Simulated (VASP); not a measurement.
A run of VASP 6.6.1 is set up as follows.

The input INCAR:

```
SYSTEM = FeAg2TeS4
PREC     = Accurate       ! precision mode
ENCUT    = 600            ! plane-wave cutoff, eV
EDIFF    = 1E-6           ! SCF threshold, eV
ISMEAR   = -1             ! smearing method
SIGMA    = 0.1            ! smearing width, eV
LREAL    = .FALSE.        ! projectors in reciprocal space
LASPH    = .TRUE.         ! aspherical terms in the spheres
NELM     = 200            ! most SCF steps
ALGO     = Normal         ! electronic algorithm
ISIF     = 2              ! what is computed and relaxed
LWAVE    = .FALSE.        ! write WAVECAR
LCHARG   = .FALSE.        ! write CHGCAR
LMAXMIX  = 4              ! l up to which the mixer works
LDAU     = .TRUE.         ! DFT+U
LDAUTYPE = 2            
LDAUL    = -1 -1 2 -1     ! shell
LDAUU    = 0 0 3 0        ! U, eV
LDAUJ    = 0 0 0 0      
LDAUPRINT= 1            
GGA      = PE             ! functional
ISYM     = 0            
NBANDS   = 40             ! bands
GGA_COMPAT= .FALSE.
```

The input KPOINTS:

```
regular mesh
0
G
  4 4 4
  0 0 0
```

The input POSCAR:

```
FeAg2TeS4
1.0
    0.0000000000      5.7637790000      0.0000000000
    5.7637790000      0.0000000000      0.0000000000
    2.8818890000      2.8818890000     -5.5027020000
Fe Te Ag S
1 1 2 4
Direct
    0.0000000000      0.0000000000      0.0000000000
    0.5000000000      0.5000000000      0.0000000000
    0.2500000000      0.7500000000      0.5000000000
    0.7500000000      0.2500000000      0.5000000000
    0.3770000000      0.3770000000      0.7360000000
    0.6230000000      0.1130000000      0.2640000000
    0.8870000000      0.8870000000      0.7360000000
    0.1130000000      0.6230000000      0.2640000000
```

Potentials or basis: VASP PAW PBE potentials, release 64 (Fe, Te, Ag, S).

Run with:

```console
$ cat potpaw_PBE.64/Fe/POTCAR potpaw_PBE.64/Te/POTCAR potpaw_PBE.64/Ag/POTCAR potpaw_PBE.64/S/POTCAR > POTCAR
$ mpirun -np 1 vasp_std > vasp.out
```

Problem. What does it give for the pressure?

Solution. 1.4 GPa.

Problem. What does it give for the band gap on the k mesh?

Solution. Zero (bands 30 and 31 overlap by 0.33 eV).

Eigenvalues of the final occupation matrices:
```tsv
site	spin	trace	eigenvalues
site 3 d	1	4.69	0.93 0.94 0.94 0.94 0.94
site 3 d	2	4.69	0.93 0.94 0.94 0.94 0.94
site 4 d	1	4.69	0.93 0.94 0.94 0.94 0.94
site 4 d	2	4.69	0.93 0.94 0.94 0.94 0.94
```

Caveat: spin-orbit coupling is left out, which moves the levels of the heavy elements; the run has no spin polarisation; U without spin polarisation on a metal has little footing; forces of over 1 eV/Å act on the atoms, so gaps and moduli don't describe the material at rest. Spin polarisation is off, so any magnetic state and its effect on volume and gap are missing.

The PBE+U single point behind this (8 atoms in its input) took 9.6 min of wall time on one MPI rank of Intel Xeon 8259CL. The host was shared, so the time is rough.
